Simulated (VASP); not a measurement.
Set up this calculation in VASP 6.6.1, as the native input.

* Task: single point
* Functional: PBE
* Potentials or basis: VASP PAW PBE potentials, release 64 (Nb_sv, Cd)
* Cutoff: 500 eV
* k mesh: 5 × 5 × 5
* Occupations: gaussian, width 0.2 eV
* Spin: no spin polarisation
* Dipole correction: no
* Further INCAR settings: ALGO = Normal; EDIFF = 1e-06; NBANDS = 32

The structure of NbCd3 lies in POSCAR:

```
NbCd3
1.0
    0.0000000000      3.4360000907      3.4360000907
    3.4360000907      0.0000000000      3.4360000907
    3.4360000907      3.4360000907      0.0000000000
Nb Cd
1 3
Direct
    0.5000000000      0.5000000000      0.5000000000
    0.7500000000      0.7500000000      0.7500000000
    0.2500000000      0.2500000000      0.2500000000
    0.0000000000      0.0000000000      0.0000000000
```

The cell was generated, and may not be a known phase.

The input as run:

INCAR

```
SYSTEM = NbCd3
PREC = Accurate
ENCUT = 500
EDIFF = 1E-6
ISMEAR = 0
SIGMA = 0.2
LREAL = .False.
LASPH = .True.
NELM = 120
ALGO = Normal
ISIF = 2
LWAVE = .False.
LCHARG = .False.
GGA = PE
NBANDS = 32
GGA_COMPAT = .False.
```

KPOINTS

```
Automatic mesh
0
Gamma
  5 5 5
  0 0 0
```

Potentials or basis: VASP PAW PBE potentials, release 64 (Nb_sv, Cd).

Command:

```sh
$ cat potpaw_PBE.64/Nb_sv/POTCAR potpaw_PBE.64/Cd/POTCAR > POTCAR
$ mpirun -np 1 vasp_std > vasp.out
```

Results of the run:

```
Pressure               : 0.5 GPa
Band gap on the k mesh : zero (an odd number of electrons rules out a gap without spin polarisation)
```

Run time: 29 s on 1 thread of Intel Xeon 8481C (shared host), peak memory 0.21 GiB.
